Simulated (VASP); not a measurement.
# CdSe (R3m) in VASP: further runs

Runs on CdSe. Level: PBE. Tasks: single point.

Program: VASP 6.6.1. These are calculated values, not measurements. Logs are shortened: lines on timing, memory, paths and dates and some standing lists are left out, and cuts for length are marked.

**1. The cell of the first run**

Symmetry: R3m, No. 160, trigonal system. Conventional cell: a = 4.426 Å, b = 4.426 Å, c = 10.643 Å, α = 90.00°, β = 90.00°, γ = 120.00°. Cd (site symmetry 3m) has 4 Se at 2.69 to 2.70 Å within 3.5 Å. Se (site symmetry 3m) has 4 Cd at 2.69 to 2.70 Å within 3.5 Å.

**2. Single point, PBE (strained cell)**

INCAR

```
PREC = Accurate ; ENCUT = 500
EDIFF = 1E-6 ; ISMEAR = 0
SIGMA = 0.02 ; LREAL = F
LASPH = T ; NELM = 120
ALGO = Normal ; ISIF = 2
LWAVE = F ; LCHARG = F
GGA = PE ; NBANDS = 16
GGA_COMPAT = F
```

KPOINTS

```
regular mesh
0
Gamma
  9 9 9
```

POSCAR

```
CdSe
1.0
   -0.0379898159      3.0913814512      3.0913814512
    3.0913814512     -0.0379898159      3.0913814512
    3.0913814512      3.0913814512     -0.0379898159
Cd Se
1 1
Direct
   -0.0011848244     -0.0011848244     -0.0011848244
    0.2511848244      0.2511848244      0.2511848244
```

Potentials or basis: VASP PAW PBE potentials, release 64 (Cd, Se).

On the command line:

```bash
cat potpaw_PBE.64/Cd/POTCAR potpaw_PBE.64/Se/POTCAR > POTCAR
mpirun -np 1 vasp_std > vasp.out
```

OUTCAR:

```text
PREC = Accurate
   ENCUT = 500
   EDIFF = 1E-6
   ISMEAR = 0
   LREAL = F
   LASPH = T
   NELM = 120
   ISIF = 2
   GGA = PE

 ion  position               nearest neighbor table
   1  0.999  0.999  0.999-   2 2.69   2 2.70   2 2.70   2 2.70
   2  0.251  0.251  0.251-   1 2.69   1 2.70   1 2.70   1 2.70

  LATTYP: Found a trigonal (rhomboedric) cell.
 ALAT       =     4.3720386297
 COS(alpha) =     0.4876742314

  Lattice vectors:

 A1 = (  -0.0379898159,   3.0913814512,   3.0913814512)
 A2 = (   3.0913814512,  -0.0379898159,   3.0913814512)
 A3 = (   3.0913814512,   3.0913814512,  -0.0379898159)

Analysis of symmetry for initial positions (statically):
=====================================================================
 Subroutine PRICEL returns:
 Original cell was already a primitive cell.

 Routine SETGRP: Setting up the symmetry group for a
 trigonal (rhombohedral) supercell.

 Subroutine GETGRP returns: Found  6 space group operations
 (whereof  6 operations were pure point group operations)
 out of a pool of 12 trial point group operations.

The static configuration has the point symmetry C_3v.

Analysis of symmetry for dynamics (positions and initial velocities):
=====================================================================
 Subroutine PRICEL returns:
 Original cell was already a primitive cell.

 Routine SETGRP: Setting up the symmetry group for a
 trigonal (rhombohedral) supercell.

 Subroutine GETGRP returns: Found  6 space group operations
 (whereof  6 operations were pure point group operations)
 out of a pool of 12 trial point group operations.

The dynamic configuration has the point symmetry C_3v.

 Subroutine INISYM returns: Found  6 space group operations
 (whereof  6 operations are pure point group operations),
 and found     1 'primitive' translations

----------------------------------------------------------------------------------------

                                     Primitive cell

  volume of cell :      60.1755

  direct lattice vectors                    reciprocal lattice vectors
    -0.037989816  3.091381451  3.091381451    -0.158788692  0.160764316  0.160764316
     3.091381451 -0.037989816  3.091381451     0.160764316 -0.158788692  0.160764316
     3.091381451  3.091381451 -0.037989816     0.160764316  0.160764316 -0.158788692

  length of vectors
     4.372038630  4.372038630  4.372038630     0.277316027  0.277316027  0.277316027

  position of ions in fractional coordinates (direct lattice)
[... 73 lines left out ...]
   ISPIN  =      1    spin polarized calculation?
   LNONCOLLINEAR =      F non collinear calculations
   LSORBIT =      F    spin-orbit coupling
   LASPH  =      T    aspherical Exc in radial PAW
   ENCUT  =  500.0 eV  36.75 Ry    6.06 a.u.   7.97  7.97  7.97*2*pi/ulx,y,z
   NELM   =    120;   NELMIN=  2; NELMDL= -5     # of ELM steps
   EDIFF  = 0.1E-05   stopping-criterion for ELM
   LREAL  =      F    real-space projection
   EDIFFG = 0.1E-04   stopping-criterion for IOM
   NSW    =      0    number of steps for IOM
   IBRION =     -1    ionic relax: 0-MD 1-quasi-New 2-CG
   NFREE  =      0    steps in history (QN), initial steepest desc. (CG)
   ISIF   =      2    stress and relaxation
   ISYM   =      2    0-nonsym 1-usesym 2-fastsym
   POTIM  = 0.5000    time-step for ionic-motion
   TEBEG  =    0.0;   TEEND  =   0.0 temperature during run
   PSTRESS=    0.0 pullay stress
   NELECT =      18.0000    total number of electrons
   NUPDOWN=      -1.0000    fix difference up-down
   EMIN   =  10.00;   EMAX   =-10.00  energy-range for DOS
   EFERMI =   0.00;   METHOD = LEGACY
   ISMEAR =     0;   SIGMA  =   0.02  broadening in eV -4-tet -1-fermi 0-gaus
   EFERMI_NEDOS =   21; number of points for ismear=-14 and -15
   IALGO  =     38    algorithm
   IMIX   =      4    mixing-type and parameters
     AMIX     =   0.40;   BMIX     =  1.00
     AMIX_MAG =   1.60;   BMIX_MAG =  1.00
  volume/ion in A,a.u.               =      30.09       203.04
  Fermi-wavevector in a.u.,A,eV,Ry     =   1.094861  2.068987 16.309584  1.198721
  Thomas-Fermi vector in A             =   2.231174
   LORBIT       =      0    0 simple, 1 ext, 2 COOP (PROOUT), +10 PAW based schemes
   GGA     = PE    functional components
   LHFCALC =     F    Hartree Fock is set to
   AEXX    =    0.0000 exact exchange contribution
   IVDW    =     0    specifies the selected vdW correction
   LEPSILON=     F    determine dielectric tensor
   LRPA    =     F    only Hartree local field effects (RPA)
 non-spin polarized calculation
 Gauss-broadening in eV      SIGMA  =   0.02
  energy-cutoff  :      500.00
  volume of cell :       60.18
 maximum number of plane-waves:      1545
   NGX = 15   NGY = 15   NGZ = 15

 number of electron      17.9999999 magnetization

 Free energy of the ion-electron system (eV)
  ---------------------------------------------------
  ext. energy  EPLUGINS =         0.00000000
  ---------------------------------------------------
  free energy    TOTEN  =        -5.49779863 eV

  energy without entropy =       -5.49779863  energy(sigma->0) =       -5.49779863

 E-fermi :   0.6208     XC(G=0):  -8.5834

 val. band max:        0.4729495015   @ k =   0.0000   0.0000   0.0000
 cond. band min:       0.8974731728   @ k =   0.0000   0.0000   0.0000
 fundamental gap:      0.4245236713
 Fermi energy:         0.6207711664

 k-point     1 :       0.0000    0.0000    0.0000
  band No.  band energies     occupation
      1     -11.8087      2.00000
      2      -7.3026      2.00000
      3      -7.3026      2.00000
      4      -7.2983      2.00000
      5      -6.9952      2.00000
      6      -6.9952      2.00000
[... 433 lines left out ...]
      3      -7.0980      2.00000
      4      -7.0931      2.00000
      5      -6.9485      2.00000
      6      -6.7233      2.00000
[... 8 lines left out ...]
     15      12.6462      0.00000
     16      13.4896      0.00000

 [... further k-points ...]
[... 5 lines left out ...]
  --------------------------------------------------------------------------------------
  -------------------------------------------------------------------------------------
  Total       -0.1101302     -0.1101302     -0.1101302      0.0987018      0.0987018      0.0987018
  in kB       -2.9322236     -2.9322236     -2.9322236      2.6279403      2.6279403      2.6279403
  external PRESSURE =      -2.9322236 kB  Pullay stress =       0.0000000 kB

 VOLUME and BASIS-vectors are now :
 -----------------------------------------------------------------------------
  energy-cutoff  :      500.00
  volume of cell :       60.18
      direct lattice vectors                 reciprocal lattice vectors
    -0.037989816  3.091381451  3.091381451    -0.158788692  0.160764316  0.160764316
     3.091381451 -0.037989816  3.091381451     0.160764316 -0.158788692  0.160764316
     3.091381451  3.091381451 -0.037989816     0.160764316  0.160764316 -0.158788692

 POSITION                                       TOTAL-FORCE (eV/Angst)
 -----------------------------------------------------------------------------------
      6.13749      6.13749      6.13749        -0.000713     -0.000713     -0.000713
      1.54347      1.54347      1.54347         0.000713      0.000713      0.000713
 -----------------------------------------------------------------------------------
    total drift:                                0.000293      0.000293      0.000293

  FREE ENERGIE OF THE ION-ELECTRON SYSTEM (eV)
  ---------------------------------------------------
  free  energy   TOTEN  =        -5.4977986287 eV

  energy  without entropy=       -5.4977986287  energy(sigma->0) =       -5.49779863
```

Wall time 54 s (1 thread of Intel Xeon 8481C, shared host); peak memory 0.22 GiB.

What came out:

```
Free energy            : -5.4978 eV
Pressure               : -0.3 GPa
Band gap on the k mesh : 0.42 eV
```

Levels at points of the mesh, in eV from the valence-band top:
```
           k point  band 6  band 7  band 8  band 9  band 10  band 11  band 12  band 13
(0.00, 0.00, 0.00)   -7.47   -0.07   -0.07    0.00     0.42     5.82     5.82     6.01
```

Caveat: the cell differs from its parent crystal (strained cell); semilocal functionals underestimate gaps, and a narrow one can read as zero.

**3. Single point, PBE**

INCAR

```
SYSTEM = CdSe
PREC = Accurate
ENCUT = 500
EDIFF = 1E-6
ISMEAR = 0
SIGMA = 0.01
LREAL = .FALSE.
LASPH = .TRUE.
NELM = 120
ALGO = Normal
ISIF = 2
LWAVE = .FALSE.
LCHARG = .FALSE.
GGA = PE
NBANDS = 16
GGA_COMPAT = .FALSE.
```

KPOINTS

```
regular mesh
0
G
  9 9 9
  0 0 0
```

POSCAR is that of step 2.

Potentials or basis: VASP PAW PBE potentials, release 64 (Cd, Se).

On the command line:

```bash
cat potpaw_PBE.64/Cd/POTCAR potpaw_PBE.64/Se/POTCAR > POTCAR
mpirun -np 1 vasp_std > vasp.out
```

Wall time 65 s (1 thread of Intel Xeon 8481C, shared host); peak memory 0.23 GiB.

Results (log left out):

| Quantity | Value |
| --- | --- |
| Free energy | -5.4978 eV |
| Pressure | -0.3 GPa |
| Band gap on the k mesh | 0.42 eV |

Stress tensor (GPa, compression positive):
```
-0.29  0.26  0.26
 0.26 -0.29  0.26
 0.26  0.26 -0.29
```

Levels at points of the mesh, in eV from the valence-band top:
```csv
k point,band 6,band 7,band 8,band 9,band 10,band 11,band 12,band 13
"(0.00, 0.00, 0.00)",-7.47,-0.07,-0.07,0.00,0.42,5.82,5.82,6.01
```

Caveat: semilocal functionals underestimate gaps, and a narrow one can read as zero.

**4. Single point, PBE (strained cell)**

INCAR

```
SYSTEM = CdSe
PREC = Accurate
ENCUT = 500
EDIFF = 1E-6
ISMEAR = 0
SIGMA = 0.02
LREAL = .False.
LASPH = .True.
NELM = 120
ALGO = Normal
ISIF = 2
LWAVE = .False.
LCHARG = .False.
GGA = PE
NBANDS = 16
GGA_COMPAT = .False.
```

KPOINTS

```
Automatic mesh
0
Gamma
  9 9 9
  0 0 0
```

POSCAR

```
CdSe
1.0
   -0.0352939167      3.0940773504      3.0940773504
    3.0940773504     -0.0352939167      3.0940773504
    3.0940773504      3.0940773504     -0.0352939167
Cd Se
1 1
Direct
   -0.0010933233     -0.0010933233     -0.0010933233
    0.2510933233      0.2510933233      0.2510933233
```

On the command line:

```bash
cat potpaw_PBE.64/Cd/POTCAR potpaw_PBE.64/Se/POTCAR > POTCAR
mpirun -np 1 vasp_std > vasp.out
```

Run time: 60 s. Hardware: 1 thread of Intel Xeon 8481C, shared host; peak memory 0.23 GiB.

Results (log left out):

```yaml
Free_energy: -5.4979 eV
Pressure: -0.3 GPa
Band_gap_on_the_k_mesh: 0.42 eV
```

Stress tensor (GPa, compression positive):
```
-0.35  0.24  0.24
 0.24 -0.35  0.24
 0.24  0.24 -0.35
```

Levels at points of the mesh, in eV from the valence-band top:
| k point | band 5 | band 6 | band 7 | band 8 | band 9 | band 10 | band 11 | band 12 | band 13 | band 14 |
| --- | --- | --- | --- | --- | --- | --- | --- | --- | --- | --- |
| (0.00, 0.00, 0.00) | -7.46 | -7.46 | -0.06 | -0.06 | 0.00 | 0.42 | 5.83 | 5.83 | 6.01 | 9.47 |

Caveat: the cell differs from its parent crystal (strained cell); semilocal functionals underestimate gaps, and a narrow one can read as zero.

**5. Overview**

| cell | smearing | gap on the mesh (eV) | pressure (GPa) |
| --- | --- | --- | --- |
| a = 4.372 Å, angles 60.8°, 2 atoms, atomic positions A | gaussian 0.02 eV | 0.42 | -0.3 |
| a = 4.372 Å, angles 60.8°, 2 atoms, atomic positions A | gaussian 0.01 eV | 0.42 | -0.3 |
| a = 4.376 Å, angles 60.8°, 2 atoms, atomic positions B | gaussian 0.02 eV | 0.42 | -0.3 |

Alike in all rows: task single point; level PBE; potentials or basis VASP PAW PBE potentials, release 64 (Cd, Se); no spin polarisation; k mesh 9 × 9 × 9; cutoff (eV) 500.

Caveats: semilocal functionals underestimate gaps, and a narrow one can read as zero.

Absolute energies hang on the potentials; compare differences alone.
